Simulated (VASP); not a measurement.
# Ta (Im-3m) in VASP: notebook

Runs on Ta. Level: r2SCAN+rVV10. Tasks: single point, relaxation of cell and atoms.

Program: VASP 6.6.1. These are calculated values, not measurements. Logs are shortened: lines on timing, memory, paths and dates and some standing lists are left out, and cuts for length are marked.

## (1) The cell of the first run

It takes space group Im-3m (No. 229, cubic). Conventional cell: a = 3.280 Å, b = 3.280 Å, c = 3.280 Å, α = 90.00°, β = 90.00°, γ = 90.00°. Ta (site symmetry m-3m) has 14 Ta at 2.84 to 3.28 Å within 3.7 Å.

## (2) Single point, r2SCAN+rVV10

Contents of POSCAR:

```
Ta
1.0
   -1.6400000000      1.6400000000      1.6400000000
    1.6400000000     -1.6400000000      1.6400000000
    1.6400000000      1.6400000000     -1.6400000000
Ta
1
Direct
    0.0000000000      0.0000000000      0.0000000000
```

Contents of INCAR.step1:

```
PREC = Accurate
ENCUT = 550
ISMEAR = 0
SIGMA = 0.1
LREAL = F
LASPH = T
NELM = 120
NBANDS = 12
GGA = PE
ALGO = Normal
EDIFF = 1E-5
LWAVE = T
LCHARG = F
GGA_COMPAT = F
```

Contents of INCAR.step2:

```
PREC = Accurate
ENCUT = 550
EDIFF = 1E-6
ISMEAR = 0
SIGMA = 0.1
LREAL = F
LASPH = T
NELM = 120
ALGO = Normal
ISIF = 2
LWAVE = F
LCHARG = F
METAGGA = R2SCAN
LMIXTAU = T
LUSE_VDW = T
IVDW_NL = 2
BPARAM = 11.95
CPARAM = 0.0093
NBANDS = 12
ISTART = 1
GGA_COMPAT = F
```

Contents of KPOINTS:

```
regular mesh
0
Gamma
  8 8 8
```

Potentials or basis: VASP PAW PBE potentials, release 64 (Ta_pv).

Run with:

```
> cat potpaw_PBE.64/Ta_pv/POTCAR > POTCAR
> cp INCAR.step1 INCAR
> mpirun -np 1 vasp_std > vasp.out
> cp INCAR.step2 INCAR
> mpirun -np 1 vasp_std > vasp.out
```

OUTCAR:

```text
PREC = Accurate
   ENCUT = 550
   EDIFF = 1E-6
   ISMEAR = 0
   LREAL = F
   LASPH = T
   NELM = 120
   ISIF = 2
   METAGGA = R2SCAN
   IVDW_NL = 2
   BPARAM = 11.95
   ISTART = 1

 ion  position               nearest neighbor table
   1  0.000  0.000  0.000-

  LATTYP: Found a body centered cubic cell.
 ALAT       =     3.2800000000

  Lattice vectors:

 A1 = (  -1.6400000000,   1.6400000000,   1.6400000000)
 A2 = (   1.6400000000,  -1.6400000000,   1.6400000000)
 A3 = (   1.6400000000,   1.6400000000,  -1.6400000000)

Analysis of symmetry for initial positions (statically):
=====================================================================
 Subroutine PRICEL returns:
 Original cell was already a primitive cell.

 Routine SETGRP: Setting up the symmetry group for a
 body centered cubic supercell.

 Subroutine GETGRP returns: Found 48 space group operations
 (whereof 48 operations were pure point group operations)
 out of a pool of 48 trial point group operations.

The static configuration has the point symmetry O_h .

Analysis of symmetry for dynamics (positions and initial velocities):
=====================================================================
 Subroutine PRICEL returns:
 Original cell was already a primitive cell.

 Routine SETGRP: Setting up the symmetry group for a
 body centered cubic supercell.

 Subroutine GETGRP returns: Found 48 space group operations
 (whereof 48 operations were pure point group operations)
 out of a pool of 48 trial point group operations.

The dynamic configuration has the point symmetry O_h .

 Subroutine INISYM returns: Found 48 space group operations
 (whereof 48 operations are pure point group operations),
 and found     1 'primitive' translations

----------------------------------------------------------------------------------------

                                     Primitive cell

  volume of cell :      17.6438

  direct lattice vectors                    reciprocal lattice vectors
    -1.640000000  1.640000000  1.640000000     0.000000000  0.304878049  0.304878049
     1.640000000 -1.640000000  1.640000000     0.304878049  0.000000000  0.304878049
     1.640000000  1.640000000 -1.640000000     0.304878049  0.304878049  0.000000000

  length of vectors
     2.840563324  2.840563324  2.840563324     0.431162671  0.431162671  0.431162671

  position of ions in fractional coordinates (direct lattice)
     0.000000000  0.000000000  0.000000000

  ion indices of the primitive-cell ions
   primitive index   ion index
                 1           1

----------------------------------------------------------------------------------------

 KPOINTS: regular mesh

Automatic generation of k-mesh.
 Grid dimensions read from file:
 generate k-points for:    8    8    8

 Generating k-lattice:

  Cartesian coordinates                     Fractional coordinates (reciprocal lattice)
     0.000000000  0.038109756  0.038109756     0.125000000  0.000000000  0.000000000
     0.038109756  0.000000000  0.038109756     0.000000000  0.125000000  0.000000000
     0.038109756  0.038109756  0.000000000     0.000000000  0.000000000  0.125000000

  Length of vectors
     0.053895334  0.053895334  0.053895334

  Shift w.r.t. Gamma in fractional coordinates (k-lattice)
     0.000000000  0.000000000  0.000000000

 Subroutine IBZKPT returns following result:
 ===========================================

 Found     29 irreducible k-points:

 Following reciprocal coordinates:
            Coordinates               Weight
  0.000000  0.000000  0.000000      1.000000
  0.125000  0.000000  0.000000     12.000000
  0.250000  0.000000  0.000000     12.000000
  0.375000  0.000000  0.000000     12.000000
  0.500000  0.000000  0.000000      6.000000
  0.125000  0.125000  0.000000     24.000000
[... 16 lines left out ...]
 -0.250000  0.250000  0.250000      6.000000
 -0.375000  0.375000  0.250000     24.000000
 [... further k-points ...]
   k-points           NKPTS =     29   k-points in BZ     NKDIM =     29   number of bands    NBANDS=     12
   number of dos      NEDOS =    301   number of ions     NIONS =      1
   total plane-waves  NPLWV =  13824
   dimension x,y,z NGX =    24 NGY =   24 NGZ =   24
   dimension x,y,z NGXF=    48 NGYF=   48 NGZF=   48
   ions per type =               1
   NGX,Y,Z   is equivalent  to a cutoff of  14.05, 14.05, 14.05 a.u.
   NGXF,Y,Z  is equivalent  to a cutoff of  28.09, 28.09, 28.09 a.u.
 SYSTEM =  unknown system
   PREC   = accura    normal or accurate (medium, high low for compatibility)
   ISTART =      1    job   : 0-new  1-cont  2-samecut
   ICHARG =      0    charge: 1-file 2-atom 10-const
   ISPIN  =      1    spin polarized calculation?
   LNONCOLLINEAR =      F non collinear calculations
   LSORBIT =      F    spin-orbit coupling
   LASPH  =      T    aspherical Exc in radial PAW
   ENCUT  =  550.0 eV  40.42 Ry    6.36 a.u.   5.43  5.43  5.43*2*pi/ulx,y,z
   NELM   =    120;   NELMIN=  2; NELMDL=  0     # of ELM steps
   EDIFF  = 0.1E-05   stopping-criterion for ELM
   LREAL  =      F    real-space projection
[... 7 lines left out ...]
   TEBEG  =    0.0;   TEEND  =   0.0 temperature during run
   PSTRESS=    0.0 pullay stress
   NELECT =      11.0000    total number of electrons
   NUPDOWN=      -1.0000    fix difference up-down
   EMIN   =  10.00;   EMAX   =-10.00  energy-range for DOS
   EFERMI =   0.00;   METHOD = LEGACY
   ISMEAR =     0;   SIGMA  =   0.10  broadening in eV -4-tet -1-fermi 0-gaus
   EFERMI_NEDOS =   21; number of points for ismear=-14 and -15
   IALGO  =     38    algorithm
   IMIX   =      4    mixing-type and parameters
     AMIX     =   0.40;   BMIX     =  1.00
     AMIX_MAG =   1.60;   BMIX_MAG =  1.00
  volume/ion in A,a.u.               =      17.64       119.07
  Fermi-wavevector in a.u.,A,eV,Ry     =   1.398541  2.642859 26.611867  1.955917
  Thomas-Fermi vector in A             =   2.521689
   LORBIT       =      0    0 simple, 1 ext, 2 COOP (PROOUT), +10 PAW based schemes
   METAGGA = R2SCAN    functional components
   LHFCALC =     F    Hartree Fock is set to
   AEXX    =    0.0000 exact exchange contribution
   IVDW_NL    =     2    kernel type
   BPARAM     =11.9500
   IVDW    =     0    specifies the selected vdW correction
   LEPSILON=     F    determine dielectric tensor
   LRPA    =     F    only Hartree local field effects (RPA)
 non-spin polarized calculation
 Gauss-broadening in eV      SIGMA  =   0.10
  energy-cutoff  :      550.00
  volume of cell :       17.64
 maximum number of plane-waves:       532
 NGX is ok and might be reduce to    24

 number of electron      11.0000002 magnetization

 Free energy of the ion-electron system (eV)
  ---------------------------------------------------
  ext. energy  EPLUGINS =         0.00000000
  ---------------------------------------------------
  free energy    TOTEN  =       -48.42409057 eV

  energy without entropy =      -48.42023361  energy(sigma->0) =      -48.42216209

 E-fermi :   5.5084     XC(G=0): -13.9044

 val. band max:        5.4030621285   @ k =   0.2500   0.0000   0.0000
 cond. band min:       5.5566989211   @ k =   0.5000   0.5000   0.1250
 fundamental gap:      0.1536367926
 Fermi energy:         5.5083752388

 k-point     1 :       0.0000    0.0000    0.0000
  band No.  band energies     occupation
      1     -28.5976      2.00000
      2     -28.5976      2.00000
      3     -28.5976      2.00000
      4      -2.9394      2.00000
      5       6.3402      0.00000
      6       6.3402      0.00000
      7       6.3402      0.00000
      8       9.9059      0.00000
      9       9.9059      0.00000
     10      17.7922      0.00000
     11      21.3476      0.00000
     12      21.3476      0.00000

 k-point     2 :       0.1250    0.0000    0.0000
  band No.  band energies     occupation
      1     -28.8084      2.00000
      2     -28.6616      2.00000
      3     -28.5990      2.00000
      4      -2.2144      2.00000
      5       5.8788      0.00000
      6       6.1323      0.00000
      7       7.0624      0.00000
      8       9.3164      0.00000
      9       9.9134      0.00000
     10      17.7922      0.00000
     11      21.9177      0.00000
     12      22.6228      0.00000

 k-point     3 :       0.2500    0.0000    0.0000
  band No.  band energies     occupation
      1     -29.2921      2.00000
      2     -28.8129      2.00000
      3     -28.6024      2.00000
      4      -0.4882      2.00000
      5       4.9347      2.00000
      6       5.4031      1.86361
      7       9.1058      0.00000
      8       9.2562      0.00000
      9      10.0922      0.00000
     10      17.7920      0.00000
     11      21.5618      0.00000
     12      23.3336      0.00000
[... 286 lines left out ...]
 k-point    23 :      -0.2500    0.2500    0.2500
  band No.  band energies     occupation
      1     -29.3198      2.00000
      2     -29.0473      2.00000
      3     -29.0473      2.00000
      4       1.5257      2.00000
      5       4.5083      2.00000
      6       6.8534      0.00000
      7       6.8534      0.00000
      8       8.9612      0.00000
      9      11.0449      0.00000
     10      17.7918      0.00000
     11      21.1481      0.00000
     12      26.0857      0.00000

 k-point    24 :      -0.3750    0.3750    0.2500
  band No.  band energies     occupation
      1     -29.5872      2.00000
      2     -29.2072      2.00000
      3     -29.0891      2.00000
      4       2.4572      2.00000
      5       3.3696      2.00000
      6       6.8637      0.00000
      7       7.6176      0.00000
      8      11.3175      0.00000
      9      11.5333      0.00000
     10      17.7916      0.00000
     11      20.4878      0.00000
     12      22.8569      0.00000

 [... further k-points ...]

------------------------ aborting loop because EDIFF is reached ----------------------------------------

  FORCE on cell =-STRESS in cart. coord.  units (eV):
  Direction    XX          YY          ZZ          XY          YZ          ZX
  --------------------------------------------------------------------------------------
  -------------------------------------------------------------------------------------
  Total        0.1843812      0.1843812      0.1843812      0.0000000     -0.0000000     -0.0000000
  in kB       16.7430942     16.7430942     16.7430942      0.0000000     -0.0000000     -0.0000000
  external PRESSURE =      16.7430942 kB  Pullay stress =       0.0000000 kB

 VOLUME and BASIS-vectors are now :
 -----------------------------------------------------------------------------
  energy-cutoff  :      550.00
  volume of cell :       17.64
      direct lattice vectors                 reciprocal lattice vectors
    -1.640000000  1.640000000  1.640000000     0.000000000  0.304878049  0.304878049
     1.640000000 -1.640000000  1.640000000     0.304878049  0.000000000  0.304878049
     1.640000000  1.640000000 -1.640000000     0.304878049  0.304878049  0.000000000

 POSITION                                       TOTAL-FORCE (eV/Angst)
 -----------------------------------------------------------------------------------
      0.00000      0.00000      0.00000         0.000000     -0.000000      0.000000
 -----------------------------------------------------------------------------------
    total drift:                                0.000000      0.000000      0.000000

  FREE ENERGIE OF THE ION-ELECTRON SYSTEM (eV)
  ---------------------------------------------------
  free  energy   TOTEN  =       -48.4240905650 eV

  energy  without entropy=      -48.4202336105  energy(sigma->0) =      -48.42216209
```

It took 84 s on 1 thread of Intel Xeon 8259CL, shared host; peak memory 0.22 GiB.

Results:

```yaml
Free_energy: -48.4241 eV
Pressure: 1.7 GPa
Band_gap_on_the_k_mesh: zero (an odd number of electrons rules out a gap without spin polarisation)
```

Caveat: the PAW data sets were made with another functional, which shifts forces and pressure a little; spin-orbit coupling is left out, which moves the levels of the heavy elements.

## (3) Single point, r2SCAN+rVV10

This run uses another cell than the first one, of 17.88 Å³/atom.

Contents of POSCAR:

```
Ta
1.0
   -1.6473422867      1.6473422867      1.6473422867
    1.6473422867     -1.6473422867      1.6473422867
    1.6473422867      1.6473422867     -1.6473422867
Ta
1
Direct
    0.0000000000      0.0000000000      0.0000000000
```

Contents of INCAR.step1:

```
PREC     = Accurate       # precision mode
ENCUT    = 550            # plane-wave cutoff, eV
ISMEAR   = 0              # smearing method
SIGMA    = 0.1            # smearing width, eV
LREAL    = F              # projectors in reciprocal space
LASPH    = T              # aspherical terms in the spheres
NELM     = 120            # most SCF steps
NBANDS   = 12             # bands
GGA      = PE             # functional
ALGO     = Normal         # electronic algorithm
EDIFF    = 1E-5           # SCF threshold, eV
LWAVE    = T              # write WAVECAR
LCHARG   = F              # write CHGCAR
GGA_COMPAT= F
```

Contents of INCAR.step2:

```
PREC     = Accurate       # precision mode
ENCUT    = 550            # plane-wave cutoff, eV
EDIFF    = 1E-6           # SCF threshold, eV
ISMEAR   = 0              # smearing method
SIGMA    = 0.1            # smearing width, eV
LREAL    = F              # projectors in reciprocal space
LASPH    = T              # aspherical terms in the spheres
NELM     = 120            # most SCF steps
ALGO     = Normal         # electronic algorithm
ISIF     = 2              # what is computed and relaxed
LWAVE    = F              # write WAVECAR
LCHARG   = F              # write CHGCAR
METAGGA  = R2SCAN         # meta-GGA
LMIXTAU  = T            
LUSE_VDW = T            
IVDW_NL  = 2            
BPARAM   = 11.95        
CPARAM   = 0.0093       
NBANDS   = 12             # bands
ISTART   = 1            
GGA_COMPAT= F
```

Contents of KPOINTS:

```
Automatic mesh
0
Gamma
  18 18 18
```

Potentials or basis: VASP PAW PBE potentials, release 64 (Ta_pv).

Run with:

```
> cat potpaw_PBE.64/Ta_pv/POTCAR > POTCAR
> cp INCAR.step1 INCAR
> mpirun -np 1 vasp_std > vasp.out
> cp INCAR.step2 INCAR
> mpirun -np 1 vasp_std > vasp.out
```

Wall time 3.5 min (1 thread of Intel Xeon 8259CL, shared host); peak memory 0.24 GiB.

The run converged. Its results:

```
Free energy            : -48.4106 eV
Pressure               : 1.3 GPa
Band gap on the k mesh : zero (an odd number of electrons rules out a gap without spin polarisation)
```

Levels at points of the mesh, in eV from the Fermi level:
```csv
k point,band 1,band 2,band 3,band 4,band 5,band 6,band 7,band 8,band 9,band 10
"(0.00, 0.00, 0.00)",-34.17,-34.17,-34.17,-8.37,0.85,0.85,0.85,4.36,4.36,12.16
"(0.50, 0.00, 0.00)",-35.44,-34.58,-34.18,-4.60,-1.59,1.49,4.24,5.31,8.18,12.14
"(0.50, 0.50, 0.50)",-35.05,-35.05,-35.05,-4.00,-4.00,7.19,7.19,7.19,9.08,9.08
```

Caveat: the PAW data sets were made with another functional, which shifts forces and pressure a little; spin-orbit coupling is left out, which moves the levels of the heavy elements.

(Continued in part 2 of 2.)

The gap in the log of VASP goes by the Fermi energy; the results here count the filled bands.